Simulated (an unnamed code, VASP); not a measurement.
**Two plane-wave programs on GaP**

```
Ga P
1.0
     0.02629    2.72444    2.72444
     2.72444    0.02629    2.72444
     2.72444    2.72444    0.02629
Ga P
1 1
Direct
  0.00065 0.00065 0.00065
  0.24935 0.24935 0.24935
```

Change from the starting cell: epitaxial_111 strain -1.0%.

Alike in both runs: task single point; functional PBE; k mesh 8 × 8 × 8; occupations fermi-dirac, width 0.02 eV; no spin polarisation.

|  | VASP | unnamed code |
| --- | --- | --- |
| version | VASP 6.6.1 | unnamed code |
| potentials or method | VASP PAW PBE potentials, release 64 (Ga_d, P) | plane waves, PAW |
| plane-wave cutoff (eV) | 500 | 420 |
| valence electrons in the cell | 18 | 18 |

The unnamed code gave:

```
gap on the k mesh at the Fermi level (eV)                     : 1.55
pressure (GPa)                                                : 3.9
traceless stress, the component that is largest in VASP (GPa) : -0.69
rms of the force components (eV/Å)                            : 0.006
```

**Question.** What did VASP give for the same quantities?

**Answer.** gap on the k mesh at the Fermi level (eV): 1.55; pressure (GPa): 3.8; traceless stress, the component that is largest in VASP (GPa): -0.68; rms of the force components (eV/Å): 0.005.

Atom by atom the forces differ by 0.001 eV/Å (rms over components). With one functional, cell and mesh, what is left measures potentials, basis and numerics.

Cost of the runs:

|  | VASP | unnamed code |
| --- | --- | --- |
| wall time | not given | 1.7 s |
| run on | 1 core | 2 threads |
| processor | AMD EPYC 9R45 (Zen 5) | AMD EPYC 7R13 (Zen 3) |
| launch command | `mpirun -np 1 vasp_std > vasp.out` | `dft run input.yaml --threads 2 --pin off --max-ram 29491MiB --backend cpu --events-out ev --progress --plain --runs-dir out` |

Each run was timed once on a shared host, so it is rough. A run may also have computed things that aren't shown. The unnamed code was a development build. These times show the scale of the cost.
